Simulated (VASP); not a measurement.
# NbH (I4/mmm) in VASP: single point with LDA

Aim: the single point of NbH with LDA.

All numbers are computed with VASP 6.6.1; they aren't measurements. Logs are shortened: lines on timing, memory, paths and dates and some standing lists are left out, and cuts for length are marked.

### 1 The cell of the first run

It takes space group I4/mmm (No. 139, tetragonal). Conventional cell: a = 3.214 Å, b = 3.214 Å, c = 3.969 Å, α = 90.00°, β = 90.00°, γ = 90.00°. Within 2.6 Å of Nb (site symmetry 4/mmm) lie 6 H at 1.98 to 2.27 Å. Within 2.6 Å of H (site symmetry 4/mmm) lie 6 Nb at 1.98 to 2.27 Å.

### 2 Single point, LDA

INCAR

```
PREC     = Accurate       # precision mode
ENCUT    = 520            # plane-wave cutoff, eV
EDIFF    = 1E-6           # SCF threshold, eV
ISMEAR   = 1              # smearing method
SIGMA    = 0.1            # smearing width, eV
LREAL    = F              # projectors in reciprocal space
LASPH    = T              # aspherical terms in the spheres
NELM     = 60             # most SCF steps
ALGO     = Normal         # electronic algorithm
ISIF     = 2              # what is computed and relaxed
LWAVE    = F              # write WAVECAR
LCHARG   = F              # write CHGCAR
GGA      = CA             # functional
NBANDS   = 14             # bands
```

KPOINTS

```
Automatic mesh
0
Gamma
  12 12 12
```

POSCAR

```
NbH
1.0
    3.0169719935      0.0000000057      0.0000000086
   -0.4067710378      2.9894242477      0.0000000086
   -1.3051004843     -1.4947121341      2.2725906740
Nb H
1 1
Direct
    0.0000000000      0.0000000000      0.0000000000
    0.5000000000      0.5000000000      0.0000000000
```

Potentials or basis: VASP PAW LDA potentials, release 64 (Nb_sv, H).

Run with:

```
$ cat potpaw_LDA.64/Nb_sv/POTCAR potpaw_LDA.64/H/POTCAR > POTCAR
$ mpirun -np 1 vasp_std > vasp.out
```

OUTCAR:

```text
PREC = Accurate
   ENCUT = 520
   EDIFF = 1E-6
   ISMEAR = 1
   LREAL = F
   LASPH = T
   NELM = 60
   ISIF = 2
   GGA = CA

 ion  position               nearest neighbor table
   1  0.000  0.000  0.000-
   2  0.500  0.500  0.000-

  LATTYP: Found a body centered tetragonal cell.
 ALAT       =     3.2139285651
 C/A-ratio  =     1.2348135605

  Lattice vectors:

 A1 = (   3.0169719935,   0.0000000057,   0.0000000086)
 A2 = (  -0.4067710378,   2.9894242477,   0.0000000086)
 A3 = (  -1.3051004843,  -1.4947121341,   2.2725906740)

Analysis of symmetry for initial positions (statically):
=====================================================================
 Subroutine PRICEL returns:
 Original cell was already a primitive cell.

 Routine SETGRP: Setting up the symmetry group for a
 body centered tetragonal supercell.

 Subroutine GETGRP returns: Found 16 space group operations
 (whereof 16 operations were pure point group operations)
 out of a pool of 16 trial point group operations.

The static configuration has the point symmetry D_4h.

Analysis of symmetry for dynamics (positions and initial velocities):
=====================================================================
 Subroutine PRICEL returns:
 Original cell was already a primitive cell.

 Routine SETGRP: Setting up the symmetry group for a
 body centered tetragonal supercell.

 Subroutine GETGRP returns: Found 16 space group operations
 (whereof 16 operations were pure point group operations)
 out of a pool of 16 trial point group operations.

The dynamic configuration has the point symmetry D_4h.

 Subroutine INISYM returns: Found 16 space group operations
 (whereof 16 operations are pure point group operations),
 and found     1 'primitive' translations

----------------------------------------------------------------------------------------

                                     Primitive cell

  volume of cell :      20.4965

  direct lattice vectors                    reciprocal lattice vectors
     3.016971993  0.000000006  0.000000009     0.331458164  0.045101521  0.220013224
    -0.406771038  2.989424248  0.000000009    -0.000000001  0.334512573  0.220013224
    -1.305100484 -1.494712134  2.272590674    -0.000000001 -0.000000001  0.440026445

  length of vectors
     3.016971993  3.016971994  3.016971993     0.400380419  0.400380419  0.440026445

  position of ions in fractional coordinates (direct lattice)
     0.000000000  0.000000000  0.000000000
     0.500000000  0.500000000  0.000000000

  ion indices of the primitive-cell ions
   primitive index   ion index
                 1           1
                 2           2

----------------------------------------------------------------------------------------

 KPOINTS: Automatic mesh

Automatic generation of k-mesh.
 Grid dimensions read from file:
 generate k-points for:   12   12   12

 Generating k-lattice:

  Cartesian coordinates                     Fractional coordinates (reciprocal lattice)
     0.027621514  0.003758460  0.018334435     0.083333333 -0.000000000 -0.000000000
    -0.000000000  0.027876048  0.018334435    -0.000000000  0.083333333  0.000000000
    -0.000000000 -0.000000000  0.036668870     0.000000000  0.000000000  0.083333333

  Length of vectors
     0.033365035  0.033365035  0.036668870

  Shift w.r.t. Gamma in fractional coordinates (k-lattice)
     0.000000000  0.000000000  0.000000000

 Subroutine IBZKPT returns following result:
 ===========================================

 Found    163 irreducible k-points:

 Following reciprocal coordinates:
            Coordinates               Weight
  0.000000  0.000000  0.000000      1.000000
  0.083333  0.000000 -0.000000      8.000000
  0.166667  0.000000  0.000000      8.000000
  0.250000  0.000000  0.000000      8.000000
  0.333333  0.000000  0.000000      8.000000
  0.416667  0.000000 -0.000000      8.000000
[... 16 lines left out ...]
  0.500000  0.166667  0.000000     16.000000
 -0.416667  0.166667  0.000000     16.000000
 [... further k-points ...]
   k-points           NKPTS =    163   k-points in BZ     NKDIM =    163   number of bands    NBANDS=     14
   number of dos      NEDOS =    301   number of ions     NIONS =      2
   total plane-waves  NPLWV =  13824
   dimension x,y,z NGX =    24 NGY =   24 NGZ =   24
   dimension x,y,z NGXF=    48 NGYF=   48 NGZF=   48
   ions per type =               1   1
   NGX,Y,Z   is equivalent  to a cutoff of  13.22, 13.22, 13.22 a.u.
   NGXF,Y,Z  is equivalent  to a cutoff of  26.45, 26.45, 26.45 a.u.
 SYSTEM =  unknown system
   PREC   = accura    normal or accurate (medium, high low for compatibility)
   ISTART =      0    job   : 0-new  1-cont  2-samecut
   ICHARG =      2    charge: 1-file 2-atom 10-const
   ISPIN  =      1    spin polarized calculation?
   LNONCOLLINEAR =      F non collinear calculations
   LSORBIT =      F    spin-orbit coupling
   LASPH  =      T    aspherical Exc in radial PAW
   ENCUT  =  520.0 eV  38.22 Ry    6.18 a.u.   5.61  5.61  5.61*2*pi/ulx,y,z
   NELM   =     60;   NELMIN=  2; NELMDL= -5     # of ELM steps
   EDIFF  = 0.1E-05   stopping-criterion for ELM
   LREAL  =      F    real-space projection
   EDIFFG = 0.1E-04   stopping-criterion for IOM
   NSW    =      0    number of steps for IOM
   IBRION =     -1    ionic relax: 0-MD 1-quasi-New 2-CG
   NFREE  =      0    steps in history (QN), initial steepest desc. (CG)
   ISIF   =      2    stress and relaxation
   ISYM   =      2    0-nonsym 1-usesym 2-fastsym
   POTIM  = 0.5000    time-step for ionic-motion
   TEBEG  =    0.0;   TEEND  =   0.0 temperature during run
   PSTRESS=    0.0 pullay stress
   NELECT =      14.0000    total number of electrons
   NUPDOWN=      -1.0000    fix difference up-down
   EMIN   =  10.00;   EMAX   =-10.00  energy-range for DOS
   EFERMI =   0.00;   METHOD = LEGACY
   ISMEAR =     1;   SIGMA  =   0.10  broadening in eV -4-tet -1-fermi 0-gaus
   EFERMI_NEDOS =   21; number of points for ismear=-14 and -15
   IALGO  =     38    algorithm
   IMIX   =      4    mixing-type and parameters
     AMIX     =   0.40;   BMIX     =  1.00
     AMIX_MAG =   1.60;   BMIX_MAG =  1.00
  volume/ion in A,a.u.               =      10.25        69.16
  Fermi-wavevector in a.u.,A,eV,Ry     =   1.441753  2.724518 28.281768  2.078651
  Thomas-Fermi vector in A             =   2.560350
   LORBIT       =      0    0 simple, 1 ext, 2 COOP (PROOUT), +10 PAW based schemes
   GGA     = CA    functional components
   LHFCALC =     F    Hartree Fock is set to
   AEXX    =    0.0000 exact exchange contribution
   IVDW    =     0    specifies the selected vdW correction
   LEPSILON=     F    determine dielectric tensor
   LRPA    =     F    only Hartree local field effects (RPA)
 non-spin polarized calculation
 Methfessel and Paxton  Order N= 1 SIGMA  =   0.10
  energy-cutoff  :      520.00
  volume of cell :       20.50
 maximum number of plane-waves:       567
   NGX = 11   NGY = 11   NGZ = 11

 number of electron      13.9999999 magnetization

 Free energy of the ion-electron system (eV)
  ---------------------------------------------------
  ext. energy  EPLUGINS =         0.00000000
  ---------------------------------------------------
  free energy    TOTEN  =       -15.12262032 eV

  energy without entropy =      -15.12223920  energy(sigma->0) =      -15.12249328

 E-fermi :  10.8270     XC(G=0): -12.6086

 val. band max:       10.8259511959   @ k =  -0.2500  -0.3333   0.2500
 cond. band min:      10.8342066724   @ k =   0.4167   0.0000  -0.0000
 fundamental gap:      0.0082554765
 Fermi energy:        10.8269860602

 k-point     1 :       0.0000    0.0000    0.0000
  band No.  band energies     occupation
      1     -44.0047      2.00000
      2     -19.7535      2.00000
      3     -19.7098      2.00000
      4     -19.7098      2.00000
      5       1.2997      2.00000
      6      10.1231      2.00000
      7      10.1231      2.00000
      8      11.4654     -0.00000
      9      11.7136     -0.00000
     10      12.6140     -0.00000
     11      20.8294      0.00000
     12      22.2714      0.00000
     13      23.2161      0.00000
     14      23.2161      0.00000

 k-point     2 :       0.0833    0.0000   -0.0000
  band No.  band energies     occupation
      1     -43.9948      2.00000
      2     -19.8073      2.00000
      3     -19.7302      2.00000
      4     -19.7241      2.00000
      5       1.5174      2.00000
      6      10.0624      2.00000
      7      10.2025      2.00000
      8      11.4074     -0.00000
      9      11.6728     -0.00000
     10      12.4966     -0.00000
     11      19.8530      0.00000
     12      22.7191      0.00000
     13      23.6530      0.00000
     14      24.0247      0.00000

 k-point     3 :       0.1667    0.0000    0.0000
  band No.  band energies     occupation
      1     -43.9678      2.00000
      2     -19.9943      2.00000
      3     -19.7629      2.00000
      4     -19.7421      2.00000
      5       2.1339      2.00000
      6       9.7083      2.00000
      7      10.2239      2.00000
      8      11.3444     -0.00000
      9      11.8319     -0.00000
     10      12.3980     -0.00000
     11      18.3488      0.00000
     12      23.8210      0.00000
     13      24.8663      0.00000
     14      25.5271      0.00000
[... 324 lines left out ...]
 k-point    23 :       0.5000    0.1667    0.0000
  band No.  band energies     occupation
      1     -43.8494      2.00000
      2     -20.6093      2.00000
      3     -20.0233      2.00000
      4     -19.8496      2.00000
      5       4.8963      2.00000
      6       7.4150      2.00000
      7       9.4793      2.00000
      8      11.2618     -0.00000
      9      14.1800      0.00000
     10      14.7545      0.00000
     11      18.4349      0.00000
     12      20.0002      0.00000
     13      25.1918      0.00000
     14      26.7250      0.00000

 k-point    24 :      -0.4167    0.1667    0.0000
  band No.  band energies     occupation
      1     -43.8710      2.00000
      2     -20.4921      2.00000
      3     -19.9650      2.00000
      4     -19.8517      2.00000
      5       4.1258      2.00000
      6       7.9757      2.00000
      7       9.4433      2.00000
      8      11.3991     -0.00000
      9      13.8788      0.00000
     10      14.1213      0.00000
     11      18.0773      0.00000
     12      21.7283      0.00000
     13      25.5464      0.00000
     14      27.2375      0.00000

 [... further k-points ...]

------------------------ aborting loop because EDIFF is reached ----------------------------------------

  FORCE on cell =-STRESS in cart. coord.  units (eV):
  Direction    XX          YY          ZZ          XY          YZ          ZX
  --------------------------------------------------------------------------------------
  -------------------------------------------------------------------------------------
  Total       -1.4011681     -1.4217117     -1.3352551     -0.0754891     -0.0000000     -0.0000000
  in kB     -109.5268947   -111.1327540   -104.3745913     -5.9008563     -0.0000000     -0.0000000
  external PRESSURE =    -108.3447467 kB  Pullay stress =       0.0000000 kB

 VOLUME and BASIS-vectors are now :
 -----------------------------------------------------------------------------
  energy-cutoff  :      520.00
  volume of cell :       20.50
      direct lattice vectors                 reciprocal lattice vectors
     3.016971993  0.000000006  0.000000009     0.331458164  0.045101521  0.220013224
    -0.406771038  2.989424248  0.000000009    -0.000000001  0.334512573  0.220013224
    -1.305100484 -1.494712134  2.272590674    -0.000000001 -0.000000001  0.440026445

 POSITION                                       TOTAL-FORCE (eV/Angst)
 -----------------------------------------------------------------------------------
      0.00000      0.00000      0.00000         0.000000      0.000000      0.000000
      1.30510      1.49471      0.00000        -0.000000     -0.000000      0.000000
 -----------------------------------------------------------------------------------
    total drift:                                0.000000     -0.000000      0.000000

  FREE ENERGIE OF THE ION-ELECTRON SYSTEM (eV)
  ---------------------------------------------------
  free  energy   TOTEN  =       -15.1226203230 eV

  energy  without entropy=      -15.1222391961  energy(sigma->0) =      -15.12249328
```

It took 28 s on 1 thread of Intel Xeon Platinum 8259CL at 2.50GHz (Skylake/Cascade Lake), shared host; peak memory 0.16 GiB.

What came out:

```
Free energy            : -15.1226 eV
Pressure               : -10.8 GPa
Band gap on the k mesh : zero (bands 7 and 8 overlap by 4.07 eV)
```

Stress tensor (GPa, compression positive):
```
-10.95  -0.59   0.00
 -0.59 -11.11   0.00
  0.00   0.00 -10.44
```

Caveat: the cell stands under tension.
